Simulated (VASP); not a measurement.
# InAs (C2) in VASP: single point with PBE

Aim: the single point of InAs with PBE.

Everything below comes from runs of VASP 6.6.1. Logs are shortened: lines on timing, memory, paths and dates and some standing lists are left out, and cuts for length are marked.

## (1) The cell of the first run

It takes space group C2 (No. 5, monoclinic). Conventional cell: a = 6.078 Å, b = 6.078 Å, c = 4.414 Å, α = 90.00°, β = 133.51°, γ = 90.00°. In (site symmetry 2) has 4 As at 2.64 to 2.72 Å within 3.5 Å. Within 3.5 Å of As (site symmetry 2) lie 4 In at 2.64 to 2.72 Å.

## (2) Single point, PBE (mode 4 frozen in at -0.041 Å, strain +e along z and -e/2 along x and y +0.0350)

INCAR

```
SYSTEM = InAs
PREC = Accurate ; ENCUT = 520
EDIFF = 1E-7 ; ISMEAR = 0
SIGMA = 0.15 ; LREAL = .FALSE.
LASPH = .TRUE. ; NELM = 100
ALGO = Normal ; ISIF = 2
LWAVE = .FALSE. ; LCHARG = .TRUE.
GGA = PE ; LELF = .TRUE.
LVHAR = .TRUE. ; NBANDS = 16
```

KPOINTS

```
Automatic mesh
0
G
  12 12 12
  0 0 0
```

POSCAR

```
InAs
1.0
    0.0000000000      3.2016479468      3.0392455147
    3.0392455147      0.0000000000      3.0392455147
    3.0392455147      3.2016479468      0.0000000000
In As
1 1
Direct
   -0.0043243185      0.0043243185      0.0043243185
    0.7566270559      0.7433729441      0.7433729441
```

Potentials or basis: VASP PAW PBE potentials, release 64 (In_d, As).

Launch:

```
$ cat potpaw_PBE.64/In_d/POTCAR potpaw_PBE.64/As/POTCAR > POTCAR
$ mpirun -np 1 vasp_std > vasp.out
```

OUTCAR:

```text
SYSTEM = InAs
   PREC = Accurate
   ENCUT = 520
   EDIFF = 1E-7
   ISMEAR = 0
   LREAL = .FALSE.
   LASPH = .TRUE.
   NELM = 100
   ISIF = 2
   GGA = PE

 ion  position               nearest neighbor table
   1  0.996  0.004  0.004-   2 2.64   2 2.64   2 2.72   2 2.72
   2  0.757  0.743  0.743-   1 2.64   1 2.64   1 2.72   1 2.72

  LATTYP: Found a body centered tetragonal cell.
 ALAT       =     4.2981422263
 C/A-ratio  =     1.4897822260

  Lattice vectors:

 A1 = (   0.0000000000,  -3.2016479468,   3.0392455147)
 A2 = (   0.0000000000,  -3.2016479468,  -3.0392455147)
 A3 = (   3.0392455147,   3.2016479468,   0.0000000000)

Analysis of symmetry for initial positions (statically):
=====================================================================
 Subroutine PRICEL returns:
 Original cell was already a primitive cell.

 Routine SETGRP: Setting up the symmetry group for a
 body centered tetragonal supercell.

 Subroutine GETGRP returns: Found  2 space group operations
 (whereof  2 operations were pure point group operations)
 out of a pool of 16 trial point group operations.

The static configuration has the point symmetry C_2 .

Analysis of symmetry for dynamics (positions and initial velocities):
=====================================================================
 Subroutine PRICEL returns:
 Original cell was already a primitive cell.

 Routine SETGRP: Setting up the symmetry group for a
 body centered tetragonal supercell.

 Subroutine GETGRP returns: Found  2 space group operations
 (whereof  2 operations were pure point group operations)
 out of a pool of 16 trial point group operations.

The dynamic configuration has the point symmetry C_2 .

 Subroutine INISYM returns: Found  2 space group operations
 (whereof  2 operations are pure point group operations),
 and found     1 'primitive' translations

----------------------------------------------------------------------------------------

                                     Primitive cell

  volume of cell :      59.1473

  direct lattice vectors                    reciprocal lattice vectors
     0.000000000  3.201647947  3.039245515    -0.164514514  0.156169575  0.164514514
     3.039245515  0.000000000  3.039245515     0.164514514 -0.156169575  0.164514514
     3.039245515  3.201647947  0.000000000     0.164514514  0.156169575 -0.164514514

  length of vectors
     4.414471981  4.298142226  4.414471981     0.280212396  0.280212396  0.280212396

  position of ions in fractional coordinates (direct lattice)
     0.995675682  0.004324318  0.004324318
     0.756627056  0.743372944  0.743372944

  ion indices of the primitive-cell ions
   primitive index   ion index
                 1           1
                 2           2

----------------------------------------------------------------------------------------

 KPOINTS: Automatic mesh

Automatic generation of k-mesh.
 Grid dimensions read from file:
 generate k-points for:   12   12   12

 Generating k-lattice:

  Cartesian coordinates                     Fractional coordinates (reciprocal lattice)
    -0.013709543  0.013014131  0.013709543     0.083333333  0.000000000 -0.000000000
     0.013709543 -0.013014131  0.013709543     0.000000000  0.083333333  0.000000000
     0.013709543  0.013014131 -0.013709543    -0.000000000  0.000000000  0.083333333

  Length of vectors
     0.023351033  0.023351033  0.023351033

  Shift w.r.t. Gamma in fractional coordinates (k-lattice)
     0.000000000  0.000000000  0.000000000

 Subroutine IBZKPT returns following result:
 ===========================================

 Found    476 irreducible k-points:

 Following reciprocal coordinates:
            Coordinates               Weight
  0.000000  0.000000  0.000000      1.000000
  0.083333  0.000000  0.000000      4.000000
  0.000000 -0.083333  0.000000      4.000000
  0.166667  0.000000  0.000000      4.000000
  0.000000 -0.166667  0.000000      4.000000
  0.250000  0.000000 -0.000000      4.000000
[... 16 lines left out ...]
  0.166667  0.250000  0.250000      4.000000
  0.333333  0.083333 -0.000000      4.000000
 [... further k-points ...]
   k-points           NKPTS =    476   k-points in BZ     NKDIM =    476   number of bands    NBANDS=     16
   number of dos      NEDOS =    301   number of ions     NIONS =      2
   total plane-waves  NPLWV =  41472
   dimension x,y,z NGX =    36 NGY =   32 NGZ =   36
   dimension x,y,z NGXF=    72 NGYF=   64 NGZF=   72
   ions per type =               1   1
   NGX,Y,Z   is equivalent  to a cutoff of  13.56, 12.38, 13.56 a.u.
   NGXF,Y,Z  is equivalent  to a cutoff of  27.11, 24.75, 27.11 a.u.
 SYSTEM =  InAs
   PREC   = accura    normal or accurate (medium, high low for compatibility)
   ISTART =      0    job   : 0-new  1-cont  2-samecut
   ICHARG =      2    charge: 1-file 2-atom 10-const
   ISPIN  =      1    spin polarized calculation?
   LNONCOLLINEAR =      F non collinear calculations
   LSORBIT =      F    spin-orbit coupling
   LASPH  =      T    aspherical Exc in radial PAW
   ENCUT  =  520.0 eV  38.22 Ry    6.18 a.u.   8.21  7.99  8.21*2*pi/ulx,y,z
   NELM   =    100;   NELMIN=  2; NELMDL= -5     # of ELM steps
   EDIFF  = 0.1E-06   stopping-criterion for ELM
   LREAL  =      F    real-space projection
   EDIFFG = 0.1E-05   stopping-criterion for IOM
   NSW    =      0    number of steps for IOM
   IBRION =     -1    ionic relax: 0-MD 1-quasi-New 2-CG
   NFREE  =      0    steps in history (QN), initial steepest desc. (CG)
   ISIF   =      2    stress and relaxation
   ISYM   =      2    0-nonsym 1-usesym 2-fastsym
   POTIM  = 0.5000    time-step for ionic-motion
   TEBEG  =    0.0;   TEEND  =   0.0 temperature during run
   PSTRESS=    0.0 pullay stress
   NELECT =      18.0000    total number of electrons
   NUPDOWN=      -1.0000    fix difference up-down
   EMIN   =  10.00;   EMAX   =-10.00  energy-range for DOS
   EFERMI =   0.00;   METHOD = LEGACY
   ISMEAR =     0;   SIGMA  =   0.15  broadening in eV -4-tet -1-fermi 0-gaus
   EFERMI_NEDOS =   21; number of points for ismear=-14 and -15
   IALGO  =     38    algorithm
   IMIX   =      4    mixing-type and parameters
     AMIX     =   0.40;   BMIX     =  1.00
     AMIX_MAG =   1.60;   BMIX_MAG =  1.00
  volume/ion in A,a.u.               =      29.57       199.57
  Fermi-wavevector in a.u.,A,eV,Ry     =   1.101169  2.080908 16.498058  1.212573
  Thomas-Fermi vector in A             =   2.237592
   LORBIT       =      0    0 simple, 1 ext, 2 COOP (PROOUT), +10 PAW based schemes
   GGA     = PE    functional components
   LHFCALC =     F    Hartree Fock is set to
   AEXX    =    0.0000 exact exchange contribution
   IVDW    =     0    specifies the selected vdW correction
   LEPSILON=     F    determine dielectric tensor
   LRPA    =     F    only Hartree local field effects (RPA)
 non-spin polarized calculation
 Gauss-broadening in eV      SIGMA  =   0.15
  energy-cutoff  :      520.00
  volume of cell :       59.15
 maximum number of plane-waves:      1620
 NGX is ok and might be reduce to    36
   NGX = 17   NGY = 15   NGZ = 17

 number of electron      18.0000002 magnetization

 Free energy of the ion-electron system (eV)
  ---------------------------------------------------
  ext. energy  EPLUGINS =         0.00000000
  ---------------------------------------------------
  free energy    TOTEN  =        -7.69345284 eV

  energy without entropy =       -7.69322155  energy(sigma->0) =       -7.69333719

 E-fermi :   4.0587     XC(G=0):  -8.8028

 val. band max:        3.9797974754   @ k =   0.0000   0.0000   0.0000
 cond. band min:       4.4643963830   @ k =   0.0000  -0.0833   0.0000
 fundamental gap:      0.4845989076
 Fermi energy:         4.0586529731

 k-point     1 :       0.0000    0.0000    0.0000
  band No.  band energies     occupation
      1     -10.4434      2.00000
      2     -10.4247      2.00000
      3     -10.4168      2.00000
      4     -10.3327      2.00000
      5     -10.3234      2.00000
      6      -7.5908      2.00000
[... 8 lines left out ...]
     15      12.8757      0.00000
     16      13.5539      0.00000

 k-point     2 :       0.0833    0.0000    0.0000
  band No.  band energies     occupation
      1     -10.4423      2.00000
      2     -10.4289      2.00000
      3     -10.4166      2.00000
      4     -10.3329      2.00000
      5     -10.3231      2.00000
      6      -7.5278      2.00000
[... 8 lines left out ...]
     15      12.4516      0.00000
     16      13.1834      0.00000

 k-point     3 :       0.0000   -0.0833    0.0000
  band No.  band energies     occupation
      1     -10.4474      2.00000
      2     -10.4242      2.00000
      3     -10.4153      2.00000
      4     -10.3330      2.00000
      5     -10.3232      2.00000
      6      -7.5265      2.00000
[... 8 lines left out ...]
     15      12.4216      0.00000
     16      13.1666      0.00000

 k-point     4 :       0.1667    0.0000    0.0000
  band No.  band energies     occupation
      1     -10.4508      2.00000
      2     -10.4323      2.00000
      3     -10.4127      2.00000
      4     -10.3333      2.00000
      5     -10.3220      2.00000
      6      -7.3460      2.00000
[... 8 lines left out ...]
     15      12.4118      0.00000
     16      12.6378      0.00000
[... 324 lines left out ...]
 k-point    22 :      -0.0833   -0.0833    0.1667
  band No.  band energies     occupation
      1     -10.4801      2.00000
      2     -10.4124      2.00000
      3     -10.4054      2.00000
      4     -10.3367      2.00000
      5     -10.3195      2.00000
      6      -7.1005      2.00000
[... 8 lines left out ...]
     15      12.5289      0.00000
     16      13.0257      0.00000

 k-point    23 :       0.1667    0.2500    0.2500
  band No.  band energies     occupation
      1     -10.4735      2.00000
      2     -10.4248      2.00000
      3     -10.4046      2.00000
      4     -10.3361      2.00000
      5     -10.3189      2.00000
      6      -7.1097      2.00000
[... 8 lines left out ...]
     15      12.5164      0.00000
     16      13.0622      0.00000

 k-point    24 :       0.3333    0.0833   -0.0000
  band No.  band energies     occupation
      1     -10.4926      2.00000
      2     -10.4192      2.00000
      3     -10.4027      2.00000
      4     -10.3357      2.00000
      5     -10.3157      2.00000
      6      -6.8018      2.00000
[... 8 lines left out ...]
     15      12.6377      0.00000
     16      13.4159      0.00000

 [... further k-points ...]
[... 5 lines left out ...]
  --------------------------------------------------------------------------------------
  -------------------------------------------------------------------------------------
  Total        0.2526337     -0.4099726      0.2891991      0.0000000     -0.4249735      0.0000000
  in kB        6.8433194    -11.1053003      7.8337978      0.0000000    -11.5116413      0.0000000
  external PRESSURE =       1.1906056 kB  Pullay stress =       0.0000000 kB

 VOLUME and BASIS-vectors are now :
 -----------------------------------------------------------------------------
  energy-cutoff  :      520.00
  volume of cell :       59.15
      direct lattice vectors                 reciprocal lattice vectors
     0.000000000  3.201647947  3.039245515    -0.164514514  0.156169575  0.164514514
     3.039245515  0.000000000  3.039245515     0.164514514 -0.156169575  0.164514514
     3.039245515  3.201647947  0.000000000     0.164514514  0.156169575 -0.164514514

 POSITION                                       TOTAL-FORCE (eV/Angst)
 -----------------------------------------------------------------------------------
      0.02629      3.20165      3.03925        -0.435712      0.000000      0.000000
      4.51859      4.80247      4.55887         0.435712      0.000000     -0.000000
 -----------------------------------------------------------------------------------
    total drift:                                0.000153      0.000020      0.000013

  FREE ENERGIE OF THE ION-ELECTRON SYSTEM (eV)
  ---------------------------------------------------
  free  energy   TOTEN  =        -7.6934528358 eV

  energy  without entropy=       -7.6932215528  energy(sigma->0) =       -7.69333719
```

Wall time 2.6 min (1 thread of Intel Xeon 6975P-C (Granite Rapids), shared host); peak memory 0.58 GiB.

Results:

| Item | Value |
| --- | --- |
| Free energy | -7.6935 eV |
| Pressure | 0.1 GPa |
| Largest force | 0.436 eV/Å |

Forces on the atoms (eV/Å):
```
In  -0.436  0.000  0.000
As   0.436  0.000  0.000
```

Caveat: the cell differs from its parent crystal (mode 4 frozen in at -0.041 Å, strain +e along z and -e/2 along x and y +0.0350); spin-orbit coupling is left out, which moves the levels of the heavy elements.
